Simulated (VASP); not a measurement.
Crystal: Sr.

```
CELL_PARAMETERS angstrom
4.31000 0.00000 0.00000
-2.15500 3.73257 0.00000
0.00000 0.00000 7.05000
ATOMIC_POSITIONS crystal
Sr 0.33333 0.66667 0.25000
Sr 0.66667 0.33333 0.75000
```

This isn't the form of Sr at room conditions, which is fcc.

| Quantity | Value |
| --- | --- |
| Program | VASP 6.6.1 |
| Task | relaxation of cell and atoms |
| Functional | PBEsol |
| Potentials or basis | VASP PAW PBE potentials, release 64 (Sr_sv) |
| Cutoff | 600 eV |
| k mesh | 12 × 12 × 6 |
| Occupations | gaussian, width 0.1 eV |
| Spin | no spin polarisation |

At the start: pressure -0.8 GPa; volume 56.71 Å³/atom.

Task: Where does the relaxation end?

Result: Over 4 steps the energy falls by 11.7 meV/atom and the volume is 52.42 Å³/atom (-7.6 %); space group P6_3/mmc (No. 194, to 0.1 Å) before and after.

Step by step:
| step | energy change (eV) | largest force (eV/Å) | pressure (GPa) | volume (Å³) |
| --- | --- | --- | --- | --- |
| 1 | 0.0000 | 0.0000 | -0.83 | 113.42 |
| 2 | -0.0185 | 0.0000 | -0.41 | 108.65 |
| 3 | -0.0233 | 0.0000 | 0.03 | 104.57 |
| 4 | -0.0233 | 0.0000 | 0.01 | 104.83 |

Final structure:
```
Sr
1.0
     4.19526    0.00000    0.00000
    -2.09763    3.63320    0.00000
     0.00000    0.00000    6.87786
Sr
2
Cartesian
  0.0000 2.4221 1.7195
  2.0976 1.2111 5.1584
```

Caveat: the PAW data sets were made with another functional, which shifts forces and pressure a little.

Time and hardware: the PBEsol cell relaxation behind this (2 atoms in its input) took 2.4 min (wall time) on one MPI rank of Intel Xeon 6975P-C (Granite Rapids). Launch command: `mpirun -np 1 vasp_std > vasp.out`. The host was shared, so the time is rough.
